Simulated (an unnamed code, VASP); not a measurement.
WC in VASP and in the unnamed code

Contents of INCAR:

```
ALGO = Normal
EDIFF = 1E-7
EDIFFG = -0.005
ENCUT = 600
GGA = PE
IBRION = 2
ISIF = 3
ISMEAR = 0
LASPH = True
LCHARG = False
LREAL = False
LWAVE = False
NELM = 60
NSW = 100
PREC = Accurate
SIGMA = 0.1
```

Contents of KPOINTS:

```
k-points
0
Gamma
  18 18 14
```

File POSCAR:

```
WC
1.0
    2.9226137794      0.0000000000      0.0000000000
   -1.4613068897      2.5310577784      0.0000000000
    0.0000000000      0.0000000000      2.8457690056
W C
1 1
Direct
    0.0000000000      0.0000000000      0.0000000000
    0.6666666667      0.3333333333      0.5000000000
```

Input for the unnamed code:

```yaml
crystal:
  lattice:
    - [2.9226137794, 0.0, 0.0]
    - [-1.4613068897, 2.5310577784, 0.0]
    - [0.0, 0.0, 2.8457690056]
  atoms:
    - { symbol: W, position: [0.0, 0.0, 0.0] }
    - { symbol: C, position: [0.6666666667, 0.3333333333, 0.5] }
basis:
  ecutwfc: 420
kpoints:
  mp_grid: { grid: [18, 18, 14] }
hamiltonian:
  xc: pbe
scf:
  occupations: { method: gaussian, width: 0.1 }
output:
  forces: true
  stress: true
  eigenvalues: true
relax:
  adjacent_minimum: "off"
  f_tol: 0.005
  max_steps: 80
  cell: { stress_tol: 0.05 }
```

Alike in both runs: task relaxation of cell and atoms; functional PBE; k mesh 18 × 18 × 14; occupations gaussian, width 0.1 eV; no spin polarisation.

|  | VASP | unnamed code |
| --- | --- | --- |
| version | VASP 6.6.1 | unnamed code |
| potentials or method | VASP PAW PBE potentials, release 64 (W_sv, C) | scalar-relativistic, plane waves, PAW |
| plane-wave cutoff (eV) | 600 | 420 |
| valence electrons in the cell | 18 | 18 |

The unnamed code gave:

| Property | Result |
| --- | --- |
| gap on the k mesh at the Fermi level, each at its own relaxed structure (eV) | none |
| relaxed volume (Å³/atom) | 10.52 |
| relaxed length of the cell vector where the two differ most in proportion (Å) | 2.847 |

Problem. Which values does VASP return?

Solution. gap on the k mesh at the Fermi level, each at its own relaxed structure (eV): none; relaxed volume (Å³/atom): 10.55; relaxed length of the cell vector where the two differ most in proportion (Å): 2.850.

A gap of «none» marks a metal or a gap that the smearing closes.

Spin-orbit coupling is off throughout.

Cost of the runs:

- unnamed code: 13 s of wall time on 1 thread of a virtual AMD Turin (Zen 5), started by `dft run input.yaml --threads 1 --pin off --max-ram 2560MiB --backend cpu --events-out ev --progress --plain --runs-dir out`.

Each run was timed once on a host shared with other jobs, which can slow it. The unnamed code's time covers its whole relaxation, of 4 steps. The unnamed code was a development build. These times show the scale of the cost.
